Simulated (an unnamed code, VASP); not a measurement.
Ga: VASP beside the unnamed code

```
Ga
1.0
     2.98742    0.00000    0.00000
    -1.49371    2.58718    0.00000
     0.00000    0.00000    4.92556
Ga
2
Direct
  0.33333 0.66667 0.25000
  0.66667 0.33333 0.75000
```

Alike in both runs: task relaxation of cell and atoms; functional PBE; k mesh 16 × 16 × 9; occupations fermi-dirac, width 0.05 eV; no spin polarisation.

```csv
,VASP,unnamed code
version,VASP 6.6.1,unnamed code
potentials or method,"VASP PAW PBE potentials, release 64 (Ga_d), cutoff 600 eV","all-electron LAPW, scalar-relativistic"
```

|  | VASP | unnamed code | unnamed code less VASP |
| --- | --- | --- | --- |
| relaxed volume (Å³/atom) | 19.04 | 19.03 | -0.006 |
| relaxed length of the cell vector where the two differ most in proportion (Å) | 2.988 | 2.987 | -0.0005 |

The unnamed code ran all-electron here, and VASP with PAW potentials.

Cost of the runs:

|  | VASP | unnamed code |
| --- | --- | --- |
| wall time | not given | 48 s |
| run on | 1 core | 1 thread |
| processor | Intel Xeon 8259CL | Arm Neoverse V1 |
| launch command | `mpirun -np 1 vasp_std > vasp.out` | `dft run input.yaml --threads 1 --pin off --max-ram 3072MiB --backend cpu --events-out ev --progress --plain --runs-dir out` |

Each run was timed once on a host shared with other jobs, which can slow it. The unnamed code's time covers its whole relaxation, of 2 steps. The unnamed code was a development build. These times show the scale of the cost.
